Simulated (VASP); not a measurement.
# Cr (Cmcm) in VASP: further runs, part 2 of 2

VASP 6.6.1. The steps go on from the part before.

**4. Single point, PBE, collinear spin, ferromagnetic start**

This run uses another cell than the first one, of 11.50 Å³/atom.

File INCAR:

```
SYSTEM = Cr
  PREC = Accurate
  ENCUT = 520
  EDIFF = 1E-7
  ISMEAR = 0
  SIGMA = 0.02
  LREAL = .FALSE.
  LASPH = .TRUE.
  NELM = 150
  ALGO = Normal
  ISIF = 2
  LWAVE = .FALSE.
  LCHARG = .FALSE.
  ISPIN = 2
  MAGMOM = 3 3
  LORBIT = 11
  LMAXMIX = 4
  GGA = PE
  NBANDS = 23
```

File KPOINTS:

```
regular mesh
0
G
  13 13 7
  0 0 0
```

File POSCAR:

```
Cr
1.0
    1.1470505050     -2.4670251200      0.0000000000
    1.1470505050      2.4670251200      0.0000000000
    0.0000000000      0.0000000000      4.0643107400
Cr
2
Direct
    0.8705325800      0.1294674200      0.7500000000
    0.1294674200      0.8705325800      0.2500000000
```

Potentials or basis: VASP PAW PBE potentials, release 64 (Cr_pv).

Run with:

```bash
$ cat potpaw_PBE.64/Cr_pv/POTCAR > POTCAR
$ mpirun -np 1 vasp_std > vasp.out
```

OUTCAR:

```text
SYSTEM = Cr
   PREC = Accurate
   ENCUT = 520
   EDIFF = 1E-7
   ISMEAR = 0
   LREAL = .FALSE.
   LASPH = .TRUE.
   NELM = 150
   ISIF = 2
   ISPIN = 2
   LORBIT = 11
   GGA = PE

 ion  position               nearest neighbor table
   1  0.871  0.129  0.750-   2 2.40   2 2.40   2 2.62   2 2.62   2 2.62   2 2.62
   2  0.129  0.871  0.250-   1 2.40   1 2.40   1 2.62   1 2.62   1 2.62   1 2.62

  LATTYP: Found a base centered orthorhombic cell.
 ALAT       =     2.2941010100
 B/A-ratio  =     2.1507554456
 C/A-ratio  =     1.7716354782

  Lattice vectors:

 A1 = (   1.1470505050,  -2.4670251200,   0.0000000000)
 A2 = (   1.1470505050,   2.4670251200,   0.0000000000)
 A3 = (   0.0000000000,   0.0000000000,   4.0643107400)

Analysis of symmetry for initial positions (statically):
=====================================================================
 Subroutine PRICEL returns:
 Original cell was already a primitive cell.

 Routine SETGRP: Setting up the symmetry group for a
 base centered orthorhombic supercell.

[... 1443 lines left out ...]
     22      22.8306      0.00000
     23      23.7493      0.00000

 [... further k-points ...]

------------------------ aborting loop because EDIFF is reached ----------------------------------------

  FORCE on cell =-STRESS in cart. coord.  units (eV):
  Direction    XX          YY          ZZ          XY          YZ          ZX
  --------------------------------------------------------------------------------------
  -------------------------------------------------------------------------------------
  Total        1.0685747      0.5886718      1.3893711      0.0000000     -0.0000000      0.0000000
  in kB       74.4290477     41.0025408     96.7733611      0.0000000     -0.0000000      0.0000000
  external PRESSURE =      70.7349832 kB  Pullay stress =       0.0000000 kB

 VOLUME and BASIS-vectors are now :
 -----------------------------------------------------------------------------
  energy-cutoff  :      520.00
  volume of cell :       23.00
      direct lattice vectors                 reciprocal lattice vectors
     1.147050505 -2.467025120  0.000000000     0.435900597 -0.202673250  0.000000000
     1.147050505  2.467025120  0.000000000     0.435900597  0.202673250  0.000000000
     0.000000000  0.000000000  4.064310740     0.000000000  0.000000000  0.246044179

 POSITION                                       TOTAL-FORCE (eV/Angst)
 -----------------------------------------------------------------------------------
      1.14705     -1.82823      3.04823         0.000000      0.194890      0.000000
      1.14705      1.82823      1.01608         0.000000     -0.194890     -0.000000
 -----------------------------------------------------------------------------------
    total drift:                               -0.000000     -0.000000      0.000000

  FREE ENERGIE OF THE ION-ELECTRON SYSTEM (eV)
  ---------------------------------------------------
  free  energy   TOTEN  =       -18.3648059659 eV

  energy  without entropy=      -18.3640873112  energy(sigma->0) =      -18.36444664

 total charge

# of ion       s       p       d       tot
------------------------------------------
    1        0.444   6.391   4.278  11.113
    2        0.444   6.391   4.278  11.113
--------------------------------------------------
tot          0.888  12.782   8.556  22.226

 magnetization (x)

# of ion       s       p       d       tot
------------------------------------------
    1       -0.000   0.000   0.000   0.000
    2       -0.000   0.000   0.000   0.000
--------------------------------------------------
tot         -0.000   0.000   0.000   0.000
```

OSZICAR:

```text
N       E                     dE             d eps       ncg     rms          rms(c)
DAV:   1     0.243642558994E+03    0.24364E+03   -0.13324E+04 18176   0.130E+03
DAV:   2    -0.108028635546E+02   -0.25445E+03   -0.24473E+03 18473   0.382E+02
DAV:   3    -0.187740197425E+02   -0.79712E+01   -0.79084E+01 22890   0.793E+01
DAV:   4    -0.188418891649E+02   -0.67869E-01   -0.67808E-01 18892   0.748E+00
DAV:   5    -0.188427296239E+02   -0.84046E-03   -0.84035E-03 18984   0.782E-01    0.236E+01
DAV:   6    -0.181031613518E+02    0.73957E+00   -0.78778E+00 19635   0.310E+01    0.593E+00
DAV:   7    -0.183451571882E+02   -0.24200E+00   -0.35919E-01 20216   0.564E+00    0.424E+00
DAV:   8    -0.183643346996E+02   -0.19178E-01   -0.12885E-02 19033   0.118E+00    0.133E+00
DAV:   9    -0.183639028134E+02    0.43189E-03   -0.10035E-02 19971   0.889E-01    0.429E-01
DAV:  10    -0.183647717747E+02   -0.86896E-03   -0.28776E-03 19012   0.407E-01    0.135E-01
DAV:  11    -0.183648119696E+02   -0.40195E-04   -0.14425E-04 20041   0.987E-02    0.440E-02
DAV:  12    -0.183648136833E+02   -0.17137E-05   -0.16789E-05 19103   0.281E-02    0.175E-02
DAV:  13    -0.183648087521E+02    0.49312E-05   -0.18619E-06 19173   0.126E-02    0.635E-03
DAV:  14    -0.183648064125E+02    0.23397E-05   -0.60920E-07 18571   0.655E-03    0.198E-03
DAV:  15    -0.183648059886E+02    0.42388E-06   -0.87123E-08 11195   0.253E-03    0.478E-04
DAV:  16    -0.183648059659E+02    0.22684E-07   -0.69134E-09  9254   0.659E-04
   1 F= -.18364806E+02 E0= -.18364447E+02  d E =-.718655E-03  mag=     0.0000
```

It took 4.5 min on 1 thread of Oxide Virtual Turin-like, shared host; peak memory 0.22 GiB.

Results:

```
Free energy                                           : -18.3648 eV
Pressure                                              : 7.1 GPa
Largest force                                         : 0.195 eV/Å
Band gap on the k mesh                                : zero (filled and empty bands overlap)
Net moment                                            : 0.00 μB per cell
Valence electrons inside the program's atomic spheres : Cr 11.11
```

Forces in eV/Å, atoms in the order of the input:
```
Cr   0.000  0.195  0.000
Cr   0.000 -0.195  0.000
```

Levels at points of the mesh, in eV from the Fermi level:
Spin up:
```csv
k point,band 8,band 9,band 10,band 11,band 12,band 13,band 14,band 15,band 16,band 17
"(0.00, 0.00, 0.00)",-4.33,-2.16,-1.94,-0.87,0.18,1.01,1.02,1.06,1.71,1.86
```
Spin down:
| k point | band 8 | band 9 | band 10 | band 11 | band 12 | band 13 | band 14 | band 15 | band 16 | band 17 |
| --- | --- | --- | --- | --- | --- | --- | --- | --- | --- | --- |
| (0.00, 0.00, 0.00) | -4.33 | -2.16 | -1.94 | -0.87 | 0.18 | 1.01 | 1.02 | 1.06 | 1.71 | 1.86 |

Caveat: the stress differs along the axes, from 4 to 10 GPa; an empty level that is flat over the whole mesh can mark a ghost state of the potentials, or a narrow d or f band; the moments typed at the start vanished in this run.

**5. Single point, RPBE, collinear spin, ferromagnetic start**

This run uses another cell than the first one, of 11.50 Å³/atom.

File INCAR:

```
SYSTEM = Cr
ALGO = Normal ; EDIFF = 1E-6
ENCUT = 520 ; GGA = RP
ISIF = 2 ; ISMEAR = 0
ISPIN = 2 ; LASPH = .TRUE.
LCHARG = .FALSE. ; LMAXMIX = 4
LORBIT = 11 ; LREAL = .FALSE.
LWAVE = .FALSE. ; MAGMOM = 3 3
NBANDS = 23 ; NELM = 150
PREC = Accurate ; SIGMA = 0.02
```

File KPOINTS:

```
k-points
0
G
  13 13 7
  0 0 0
```

POSCAR is that of step 4.

Run with:

```bash
$ cat potpaw_PBE.64/Cr_pv/POTCAR > POTCAR
$ mpirun -np 1 vasp_std > vasp.out
```

Run time: 4.4 min. Hardware: 1 thread of Oxide Virtual Turin-like, shared host; peak memory 0.22 GiB.

Results (log left out):

```yaml
Free_energy: -17.2872 eV
Pressure: 12.4 GPa
Largest_force: 0.204 eV/Å
Band_gap_on_the_k_mesh: zero (filled and empty bands overlap)
Net_moment: 0.00 μB per cell
Valence_electrons_inside_the_program's_atomic_spheres: Cr 11.12
```

Forces in eV/Å, atoms in the order of the input:
```
Cr   0.000  0.204  0.000
Cr   0.000 -0.204  0.000
```

Stress tensor (GPa, compression positive):
```
13.08  0.00  0.00
 0.00  9.12  0.00
 0.00  0.00 14.95
```

Levels at points of the mesh, in eV from the Fermi level:
Spin up:
```
           k point  band 10  band 11  band 12  band 13  band 14  band 15
(0.00, 0.00, 0.00)    -1.94    -0.87     0.19     0.99     1.03     1.07
```
Spin down:
| k point | band 10 | band 11 | band 12 | band 13 | band 14 | band 15 |
| --- | --- | --- | --- | --- | --- | --- |
| (0.00, 0.00, 0.00) | -1.94 | -0.87 | 0.19 | 0.99 | 1.03 | 1.07 |

Caveat: the stress differs along the axes, from 9 to 15 GPa; an empty level that is flat over the whole mesh can mark a ghost state of the potentials, or a narrow d or f band; the moments typed at the start vanished in this run; the PAW data sets were made with another functional, which shifts forces and pressure a little.
